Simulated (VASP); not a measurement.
Runs of VASP 6.6.1 on BeTe. The structure is that of space group Pm-3m (No. 221), or close to it. The cells are those of the table. 

```csv
cell,k mesh,smearing,gap on the mesh (eV),pressure (GPa)
"a = 3.290 Å, 2 atoms",12 × 12 × 12,fermi-dirac 0.15 eV,none,(a)
"a = 3.271 Å, 2 atoms",6 × 6 × 6,gaussian 0.05 eV,none,(b)
"a = 3.223 Å, 2 atoms",14 × 14 × 14,fermi-dirac 0.15 eV,none,6.0
"a = 3.225 Å, 2 atoms",6 × 6 × 6,gaussian 0.05 eV,none,5.4
"a = 3.290 Å, 2 atoms",6 × 6 × 6,gaussian 0.05 eV,none,0.2
```

Alike in all rows: task single point; level LDA; potentials or basis VASP PAW LDA potentials, release 64 (Be, Te); no spin polarisation; cutoff (eV) 600.

**Question.** Fill in the values left out.

**Answer.** (a) 0.9; (b) 1.6.

Caveats: spin-orbit coupling is left out, which moves the levels of the heavy elements; the cell stands under pressure (at least some runs).

A k mesh can miss the band edges, and the runs leave out spin-orbit coupling on Te.

A gap of «none» marks levels without a gap at the run's occupations.

Cost: 5 timed runs behind this (LDA single point; inputs of 2 atoms) needed 7.5 to 36 s of wall time each (median 8 s), on one MPI rank of Intel Xeon Platinum 8259CL (Skylake/Cascade Lake). Launch command: `mpirun -np 1 vasp_std > vasp.out`. The hosts were shared with other jobs.
